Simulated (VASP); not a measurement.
# LuH2 (Fm-3m) in VASP: a series of runs, part 2 of 2

VASP 6.6.1. Earlier steps stand in the parts before.

## 3. Relaxation of cell and atoms, PBEsol

This run uses another cell than the first one, of 10.62 Å³/atom.

INCAR reads:

```
  PREC = Accurate
  ENCUT = 600
  EDIFF = 1E-6
  ISMEAR = 0
  SIGMA = 0.3
  LREAL = F
  LASPH = T
  NELM = 100
  ALGO = Normal
  ISIF = 3
  LWAVE = F
  LCHARG = F
  GGA = PS
  IBRION = 2
  NSW = 100
  EDIFFG = -0.002
```

KPOINTS reads:

```
regular mesh
0
Gamma
  14 14 14
```

POSCAR reads:

```
LuH2
1.0
    0.0000000000      2.5165000000      2.5165000000
    2.5165000000      0.0000000000      2.5165000000
    2.5165000000      2.5165000000      0.0000000000
Lu H
1 2
Direct
    0.0000000000      0.0000000000      0.0000000000
    0.2500000000      0.2500000000      0.2500000000
    0.7500000000      0.7500000000      0.7500000000
```

Potentials or basis: VASP PAW PBE potentials, release 64 (Lu, H).

Command:

```sh
$ cat potpaw_PBE.64/Lu/POTCAR potpaw_PBE.64/H/POTCAR > POTCAR
$ mpirun -np 1 vasp_std > vasp.out
```

OUTCAR:

```text
PREC = Accurate
   ENCUT = 600
   EDIFF = 1E-6
   ISMEAR = 0
   LREAL = F
   LASPH = T
   NELM = 100
   ISIF = 3
   GGA = PS
   IBRION = 2
   NSW = 100
   EDIFFG = -0.002

 ion  position               nearest neighbor table
   1  0.000  0.000  0.000-   3 2.18   3 2.18   3 2.18   2 2.18   2 2.18   2 2.18   3 2.18   2 2.18

   2  0.250  0.250  0.250-   1 2.18   1 2.18   1 2.18   1 2.18
   3  0.750  0.750  0.750-   1 2.18   1 2.18   1 2.18   1 2.18

  LATTYP: Found a face centered cubic cell.
 ALAT       =     5.0330000000

  Lattice vectors:

 A1 = (   0.0000000000,   2.5165000000,   2.5165000000)
 A2 = (   2.5165000000,   0.0000000000,   2.5165000000)
 A3 = (   2.5165000000,   2.5165000000,   0.0000000000)

Analysis of symmetry for initial positions (statically):
=====================================================================
 Subroutine PRICEL returns:
 Original cell was already a primitive cell.

 Routine SETGRP: Setting up the symmetry group for a
 face centered cubic supercell.

 Subroutine GETGRP returns: Found 48 space group operations
 (whereof 48 operations were pure point group operations)
 out of a pool of 48 trial point group operations.

The static configuration has the point symmetry O_h .

Analysis of symmetry for dynamics (positions and initial velocities):
=====================================================================
 Subroutine PRICEL returns:
 Original cell was already a primitive cell.

 Routine SETGRP: Setting up the symmetry group for a
 face centered cubic supercell.

 Subroutine GETGRP returns: Found 48 space group operations
 (whereof 48 operations were pure point group operations)
 out of a pool of 48 trial point group operations.

The dynamic configuration has the point symmetry O_h .

 Subroutine INISYM returns: Found 48 space group operations
 (whereof 48 operations are pure point group operations),
[... 125 lines left out ...]
   AEXX    =    0.0000 exact exchange contribution
   IVDW    =     0    specifies the selected vdW correction
   LEPSILON=     F    determine dielectric tensor
   LRPA    =     F    only Hartree local field effects (RPA)
 conjugate gradient relaxation of ions
 non-spin polarized calculation
 Gauss-broadening in eV      SIGMA  =   0.30
  energy-cutoff  :      600.00
  volume of cell :       31.87
 maximum number of plane-waves:      1090
   NGX = 15   NGY = 15   NGZ = 15

--------------------------------------- Ionic step        1  -------------------------------------------

 number of electron      27.0000002 magnetization

 Free energy of the ion-electron system (eV)
  ---------------------------------------------------
  ext. energy  EPLUGINS =         0.00000000
  ---------------------------------------------------
  free energy    TOTEN  =       -13.70004984 eV

  energy without entropy =      -13.67291111  energy(sigma->0) =      -13.68648048

------------------------ aborting loop because EDIFF is reached ----------------------------------------

  FORCE on cell =-STRESS in cart. coord.  units (eV):
  Direction    XX          YY          ZZ          XY          YZ          ZX
  --------------------------------------------------------------------------------------
  -------------------------------------------------------------------------------------
  Total       -0.7221919     -0.7221919     -0.7221919     -0.0000000     -0.0000000      0.0000000
  in kB      -36.3029883    -36.3029883    -36.3029883     -0.0000000     -0.0000000      0.0000000
  external PRESSURE =     -36.3029883 kB  Pullay stress =       0.0000000 kB
[... 61 lines left out ...]
--------------------------------------- Ionic step        3  -------------------------------------------

 number of electron      26.9999997 magnetization

 Free energy of the ion-electron system (eV)
  ---------------------------------------------------
  ext. energy  EPLUGINS =         0.00000000
  ---------------------------------------------------
  free energy    TOTEN  =       -13.71466548 eV

  energy without entropy =      -13.68817966  energy(sigma->0) =      -13.70142257

 E-fermi :   2.6636     XC(G=0): -11.3886

 val. band max:        2.5990419464   @ k =  -0.3571   0.2143   0.0000
 cond. band min:       2.6780543760   @ k =   0.4286   0.2143   0.0000
 fundamental gap:      0.0790124296
 Fermi energy:         2.6636442682

 k-point     1 :       0.0000    0.0000    0.0000
  band No.  band energies     occupation
      1     -53.3423      2.00000
      2     -23.8417      2.00000
      3     -23.8417      2.00000
      4     -23.8417      2.00000
      5      -6.7664      2.00000
      6      -2.4679      2.00000
[... 457 lines left out ...]
      4     -23.9039      2.00000
      5      -5.1189      2.00000
      6      -2.4975      2.00000
[... 9 lines left out ...]
     16       5.7389      0.00000
     17       7.6831      0.00000

 [... further k-points ...]

------------------------ aborting loop because EDIFF is reached ----------------------------------------

  FORCE on cell =-STRESS in cart. coord.  units (eV):
  Direction    XX          YY          ZZ          XY          YZ          ZX
  --------------------------------------------------------------------------------------
  -------------------------------------------------------------------------------------
  Total        0.0042827      0.0042827      0.0042827     -0.0000000      0.0000000     -0.0000000
  in kB        0.2241126      0.2241126      0.2241126     -0.0000000      0.0000000     -0.0000000
  external PRESSURE =       0.2241126 kB  Pullay stress =       0.0000000 kB
[... 18 lines left out ...]
  FREE ENERGIE OF THE ION-ELECTRON SYSTEM (eV)
  ---------------------------------------------------
  free  energy   TOTEN  =       -13.7146654778 eV

  energy  without entropy=      -13.6881796576  energy(sigma->0) =      -13.70142257

 reached required accuracy - stopping structural energy minimisation
```

CONTCAR:

```text
LuH2
   1.00000000000000
    -0.0000000000000000    2.4830103207891709    2.4830103207891709
     2.4830103207891709   -0.0000000000000000    2.4830103207891709
     2.4830103207891709    2.4830103207891709    0.0000000000000000
  Lu              H
     1     2
Direct
     0.0000000000000000    0.0000000000000000    0.0000000000000000
     0.2500000000000000    0.2500000000000000    0.2500000000000000
     0.7500000000000000    0.7500000000000000    0.7500000000000000

  0.00000000E+00  0.00000000E+00  0.00000000E+00
  0.00000000E+00  0.00000000E+00  0.00000000E+00
  0.00000000E+00  0.00000000E+00  0.00000000E+00
```

Run time: 2.6 min. Hardware: 1 thread of Intel Xeon Platinum 8259CL at 2.50GHz (Skylake/Cascade Lake), shared host; peak memory 0.23 GiB.

What came out:

| Quantity | Value |
| --- | --- |
| Free energy | -13.7147 eV |
| Relaxed volume | 10.21 Å³/atom |
| Relaxed cell | a = 3.512 Å, b = 3.512 Å, c = 3.512 Å, α = 60.00°, β = 60.00°, γ = 60.00° |
| Space group after relaxing (to 0.1 Å) | Fm-3m (No. 225) |
| Energy gained by relaxing | 4.9 meV/atom |
| Ionic steps | 3 |
| Pressure after relaxing | 0.0 GPa |
| Band gap on the k mesh | zero (an odd number of electrons rules out a gap without spin polarisation) |

The path:
```csv
step,energy change (eV),largest force (eV/Å),pressure (GPa),volume (Å³)
1,0.0000,0.0000,-3.63,31.87
2,-0.0144,0.0000,-0.50,30.78
3,-0.0146,0.0000,0.02,30.62
```

Final structure:
```
Lu H
1.0
     0.00000    2.48301    2.48301
     2.48301    0.00000    2.48301
     2.48301    2.48301    0.00000
Lu H
1 2
Direct
  0.00000 0.00000 0.00000
  0.25000 0.25000 0.25000
  0.75000 0.75000 0.75000
```

Caveat: so wide a smearing shifts energies and pressures; the PAW data sets were made with another functional, which shifts forces and pressure a little; spin-orbit coupling is left out, which moves the levels of the heavy elements; an odd number of electrons without spin polarisation forces a metal; a magnetic or distorted state may lie lower.

The gap in the log of VASP goes by the Fermi energy; the results here count the filled bands.